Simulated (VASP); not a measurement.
# Ru (P6_3/mmc) in VASP: single point with PBE

Aim: the single point of Ru with PBE.

Everything below comes from runs of VASP 6.6.1. Logs are shortened: lines on timing, memory, paths and dates and some standing lists are left out, and cuts for length are marked.

**1. The cell of the first run**

The structure is hexagonal, space group P6_3/mmc (No. 194). The conventional cell has a = 2.720 Å, b = 2.720 Å, c = 4.298 Å, α = 90.00°, β = 90.00°, γ = 120.00°. Ru (site symmetry -6m2) has 12 Ru at 2.66 to 2.72 Å within 3.5 Å.

**2. Single point, PBE**

INCAR reads:

```
PREC     = Accurate       # precision mode
ENCUT    = 520            # plane-wave cutoff, eV
EDIFF    = 1E-6           # SCF threshold, eV
ISMEAR   = 0              # smearing method
SIGMA    = 0.05           # smearing width, eV
LREAL    = False          # projectors in reciprocal space
LASPH    = True           # aspherical terms in the spheres
NELM     = 100            # most SCF steps
ALGO     = Normal         # electronic algorithm
ISIF     = 2              # what is computed and relaxed
LWAVE    = False          # write WAVECAR
LCHARG   = False          # write CHGCAR
GGA      = PE             # functional
NBANDS   = 21             # bands
```

KPOINTS reads:

```
Automatic mesh
0
Gamma
  18 18 10
```

POSCAR reads:

```
Ru
1.0
    2.7197421150      0.0000000000      0.0000000000
   -1.3598710575      2.3553657633      0.0000000000
    0.0000000000      0.0000000000      4.2979655986
Ru
2
Direct
    0.3333333333      0.6666666667      0.7500000000
    0.6666666667      0.3333333333      0.2500000000
```

Potentials or basis: VASP PAW PBE potentials, release 64 (Ru_pv).

Started as:

```sh
cat potpaw_PBE.64/Ru_pv/POTCAR > POTCAR
mpirun -np 1 vasp_std > vasp.out
```

OUTCAR:

```text
PREC = Accurate
   ENCUT = 520
   EDIFF = 1E-6
   ISMEAR = 0
   LREAL = False
   LASPH = True
   NELM = 100
   ISIF = 2
   GGA = PE

 ion  position               nearest neighbor table
   1  0.333  0.667  0.750-   2 2.66   2 2.66   2 2.66   2 2.66   2 2.66   2 2.66
   2  0.667  0.333  0.250-   1 2.66   1 2.66   1 2.66   1 2.66   1 2.66   1 2.66

  LATTYP: Found a hexagonal cell.
 ALAT       =     2.7197421150
 C/A-ratio  =     1.5802842390

  Lattice vectors:

 A1 = (   2.7197421150,   0.0000000000,   0.0000000000)
 A2 = (  -1.3598710575,   2.3553657633,   0.0000000000)
 A3 = (   0.0000000000,   0.0000000000,   4.2979655986)

Analysis of symmetry for initial positions (statically):
=====================================================================
 Subroutine PRICEL returns:
 Original cell was already a primitive cell.

 Routine SETGRP: Setting up the symmetry group for a
 hexagonal supercell.

 Subroutine GETGRP returns: Found 24 space group operations
 (whereof 12 operations were pure point group operations)
 out of a pool of 24 trial point group operations.

The static configuration has the point symmetry D_3d.
 The point group associated with its full space group is D_6h.

Analysis of symmetry for dynamics (positions and initial velocities):
=====================================================================
 Subroutine PRICEL returns:
 Original cell was already a primitive cell.

 Routine SETGRP: Setting up the symmetry group for a
 hexagonal supercell.

 Subroutine GETGRP returns: Found 24 space group operations
 (whereof 12 operations were pure point group operations)
 out of a pool of 24 trial point group operations.

The dynamic configuration has the point symmetry D_3d.
 The point group associated with its full space group is D_6h.

 Subroutine INISYM returns: Found 24 space group operations
 (whereof 12 operations are pure point group operations),
 and found     1 'primitive' translations

----------------------------------------------------------------------------------------

                                     Primitive cell

  volume of cell :      27.5327

  direct lattice vectors                    reciprocal lattice vectors
     2.719742115  0.000000000  0.000000000     0.367681919  0.212281255  0.000000000
    -1.359871057  2.355365763  0.000000000     0.000000000  0.424562510  0.000000000
     0.000000000  0.000000000  4.297965599     0.000000000  0.000000000  0.232668219

  length of vectors
     2.719742115  2.719742115  4.297965599     0.424562510  0.424562510  0.232668219

  position of ions in fractional coordinates (direct lattice)
     0.333333333  0.666666667  0.750000000
     0.666666667  0.333333333  0.250000000

  ion indices of the primitive-cell ions
   primitive index   ion index
                 1           1
                 2           2

----------------------------------------------------------------------------------------

 KPOINTS: Automatic mesh

Automatic generation of k-mesh.
 Grid dimensions read from file:
 generate k-points for:   18   18   10

 Generating k-lattice:

  Cartesian coordinates                     Fractional coordinates (reciprocal lattice)
     0.020426773  0.011793403  0.000000000     0.055555556 -0.000000000  0.000000000
     0.000000000  0.023586806  0.000000000     0.000000000  0.055555556  0.000000000
     0.000000000  0.000000000  0.023266822     0.000000000  0.000000000  0.100000000

  Length of vectors
     0.023586806  0.023586806  0.023266822

  Shift w.r.t. Gamma in fractional coordinates (k-lattice)
     0.000000000  0.000000000  0.000000000

 Subroutine IBZKPT returns following result:
 ===========================================

 Found    222 irreducible k-points:

 Following reciprocal coordinates:
            Coordinates               Weight
  0.000000  0.000000  0.000000      1.000000
  0.055556  0.000000  0.000000      6.000000
  0.111111  0.000000  0.000000      6.000000
  0.166667  0.000000  0.000000      6.000000
  0.222222  0.000000  0.000000      6.000000
  0.277778  0.000000  0.000000      6.000000
[... 16 lines left out ...]
  0.333333  0.111111  0.000000     12.000000
  0.388889  0.111111  0.000000     12.000000
 [... further k-points ...]
   k-points           NKPTS =    222   k-points in BZ     NKDIM =    222   number of bands    NBANDS=     21
   number of dos      NEDOS =    301   number of ions     NIONS =      2
   total plane-waves  NPLWV =  12800
   dimension x,y,z NGX =    20 NGY =   20 NGZ =   32
   dimension x,y,z NGXF=    40 NGYF=   40 NGZF=   64
   ions per type =               2
   NGX,Y,Z   is equivalent  to a cutoff of  12.23, 12.23, 12.38 a.u.
   NGXF,Y,Z  is equivalent  to a cutoff of  24.45, 24.45, 24.76 a.u.
 SYSTEM =  unknown system
   PREC   = accura    normal or accurate (medium, high low for compatibility)
   ISTART =      0    job   : 0-new  1-cont  2-samecut
   ICHARG =      2    charge: 1-file 2-atom 10-const
   ISPIN  =      1    spin polarized calculation?
   LNONCOLLINEAR =      F non collinear calculations
   LSORBIT =      F    spin-orbit coupling
   LASPH  =      T    aspherical Exc in radial PAW
   ENCUT  =  520.0 eV  38.22 Ry    6.18 a.u.   5.06  5.06  7.99*2*pi/ulx,y,z
   NELM   =    100;   NELMIN=  2; NELMDL= -5     # of ELM steps
   EDIFF  = 0.1E-05   stopping-criterion for ELM
   LREAL  =      F    real-space projection
   EDIFFG = 0.1E-04   stopping-criterion for IOM
   NSW    =      0    number of steps for IOM
   IBRION =     -1    ionic relax: 0-MD 1-quasi-New 2-CG
   NFREE  =      0    steps in history (QN), initial steepest desc. (CG)
   ISIF   =      2    stress and relaxation
   ISYM   =      2    0-nonsym 1-usesym 2-fastsym
   POTIM  = 0.5000    time-step for ionic-motion
   TEBEG  =    0.0;   TEEND  =   0.0 temperature during run
   PSTRESS=    0.0 pullay stress
   NELECT =      28.0000    total number of electrons
   NUPDOWN=      -1.0000    fix difference up-down
   EMIN   =  10.00;   EMAX   =-10.00  energy-range for DOS
   EFERMI =   0.00;   METHOD = LEGACY
   ISMEAR =     0;   SIGMA  =   0.05  broadening in eV -4-tet -1-fermi 0-gaus
   EFERMI_NEDOS =   21; number of points for ismear=-14 and -15
   IALGO  =     38    algorithm
   IMIX   =      4    mixing-type and parameters
     AMIX     =   0.40;   BMIX     =  1.00
     AMIX_MAG =   1.60;   BMIX_MAG =  1.00
  volume/ion in A,a.u.               =      13.77        92.90
  Fermi-wavevector in a.u.,A,eV,Ry     =   1.646308  3.111072 36.876292  2.710331
  Thomas-Fermi vector in A             =   2.735958
   LORBIT       =      0    0 simple, 1 ext, 2 COOP (PROOUT), +10 PAW based schemes
   GGA     = PE    functional components
   LHFCALC =     F    Hartree Fock is set to
   AEXX    =    0.0000 exact exchange contribution
   IVDW    =     0    specifies the selected vdW correction
   LEPSILON=     F    determine dielectric tensor
   LRPA    =     F    only Hartree local field effects (RPA)
 non-spin polarized calculation
 Gauss-broadening in eV      SIGMA  =   0.05
  energy-cutoff  :      520.00
  volume of cell :       27.53
 maximum number of plane-waves:       759
   NGX = 11   NGY = 11   NGZ = 15

 number of electron      28.0000013 magnetization

 Free energy of the ion-electron system (eV)
  ---------------------------------------------------
  ext. energy  EPLUGINS =         0.00000000
  ---------------------------------------------------
  free energy    TOTEN  =       -18.46807427 eV

  energy without entropy =      -18.46543036  energy(sigma->0) =      -18.46675232

 E-fermi :  12.5779     XC(G=0): -14.0334

 val. band max:       12.5735808770   @ k =   0.1667   0.0000   0.4000
 cond. band min:      12.5806618934   @ k =   0.1667   0.1111   0.3000
 fundamental gap:      0.0070810164
 Fermi energy:        12.5778671236

 k-point     1 :       0.0000    0.0000    0.0000
  band No.  band energies     occupation
      1     -31.0076      2.00000
      2     -30.1154      2.00000
      3     -30.1154      2.00000
      4     -29.9513      2.00000
      5     -29.9513      2.00000
      6     -29.9120      2.00000
[... 13 lines left out ...]
     20      23.0309      0.00000
     21      23.0440      0.00000

 k-point     2 :       0.0556    0.0000    0.0000
  band No.  band energies     occupation
      1     -30.9975      2.00000
      2     -30.1368      2.00000
      3     -30.1227      2.00000
      4     -29.9736      2.00000
      5     -29.9542      2.00000
      6     -29.9167      2.00000
[... 13 lines left out ...]
     20      23.0309      0.00000
     21      23.0433      0.00000

 k-point     3 :       0.1111    0.0000    0.0000
  band No.  band energies     occupation
      1     -30.9678      2.00000
      2     -30.1983      2.00000
      3     -30.1433      2.00000
      4     -30.0375      2.00000
      5     -29.9628      2.00000
      6     -29.9308      2.00000
[... 13 lines left out ...]
     20      23.0309      0.00000
     21      23.0413      0.00000

 k-point     4 :       0.1667    0.0000    0.0000
  band No.  band energies     occupation
      1     -30.9204      2.00000
      2     -30.2926      2.00000
      3     -30.1740      2.00000
      4     -30.1335      2.00000
      5     -29.9768      2.00000
      6     -29.9545      2.00000
[... 13 lines left out ...]
     20      23.0309      0.00000
     21      23.0389      0.00000

 k-point     5 :       0.2222    0.0000    0.0000
  band No.  band energies     occupation
      1     -30.8581      2.00000
      2     -30.4084      2.00000
      3     -30.2487      2.00000
      4     -30.2107      2.00000
      5     -29.9948      2.00000
      6     -29.9874      2.00000
[... 13 lines left out ...]
     20      23.0308      0.00000
     21      23.0367      0.00000
[... 382 lines left out ...]
     20      23.0307      0.00000
     21      23.0353      0.00000

 k-point    22 :       0.2778    0.1111    0.0000
  band No.  band energies     occupation
      1     -30.6844      2.00000
      2     -30.6344      2.00000
      3     -30.5064      2.00000
      4     -30.2964      2.00000
      5     -30.0924      2.00000
      6     -30.0823      2.00000
[... 13 lines left out ...]
     20      23.0298      0.00000
     21      23.0318      0.00000

 k-point    23 :       0.3333    0.1111    0.0000
  band No.  band energies     occupation
      1     -30.7226      2.00000
      2     -30.6096      2.00000
      3     -30.5659      2.00000
      4     -30.3413      2.00000
      5     -30.1446      2.00000
      6     -30.1024      2.00000
[... 13 lines left out ...]
     20      23.0306      0.00000
     21      23.2866      0.00000

 k-point    24 :       0.3889    0.1111    0.0000
  band No.  band energies     occupation
      1     -30.7799      2.00000
      2     -30.6047      2.00000
      3     -30.5489      2.00000
      4     -30.3702      2.00000
      5     -30.1905      2.00000
      6     -30.1155      2.00000
[... 13 lines left out ...]
     20      23.0301      0.00000
     21      23.6358      0.00000

 [... further k-points ...]

------------------------ aborting loop because EDIFF is reached ----------------------------------------

  FORCE on cell =-STRESS in cart. coord.  units (eV):
  Direction    XX          YY          ZZ          XY          YZ          ZX
  --------------------------------------------------------------------------------------
  -------------------------------------------------------------------------------------
  Total       -0.0305685     -0.0305685     -0.0258178      0.0000000      0.0000000      0.0000000
  in kB       -1.7788360     -1.7788360     -1.5023860      0.0000000      0.0000000      0.0000000
  external PRESSURE =      -1.6866860 kB  Pullay stress =       0.0000000 kB

 VOLUME and BASIS-vectors are now :
 -----------------------------------------------------------------------------
  energy-cutoff  :      520.00
  volume of cell :       27.53
      direct lattice vectors                 reciprocal lattice vectors
     2.719742115  0.000000000  0.000000000     0.367681919  0.212281255  0.000000000
    -1.359871057  2.355365763  0.000000000     0.000000000  0.424562510  0.000000000
     0.000000000  0.000000000  4.297965599     0.000000000  0.000000000  0.232668219

 POSITION                                       TOTAL-FORCE (eV/Angst)
 -----------------------------------------------------------------------------------
     -0.00000      1.57024      3.22347         0.000000     -0.000000      0.000000
      1.35987      0.78512      1.07449        -0.000000      0.000000      0.000000
 -----------------------------------------------------------------------------------
    total drift:                               -0.000000      0.000000     -0.000000

  FREE ENERGIE OF THE ION-ELECTRON SYSTEM (eV)
  ---------------------------------------------------
  free  energy   TOTEN  =       -18.4680742717 eV

  energy  without entropy=      -18.4654303586  energy(sigma->0) =      -18.46675232
```

It took 1.8 min on 1 thread of Intel Xeon Platinum 8259CL at 2.50GHz (Skylake/Cascade Lake), shared host; peak memory 0.21 GiB.

What came out:

| Quantity | Value |
| --- | --- |
| Free energy | -18.4681 eV |
| Pressure | -0.2 GPa |
| Band gap on the k mesh | zero (bands 14 and 15 overlap by 3.07 eV) |
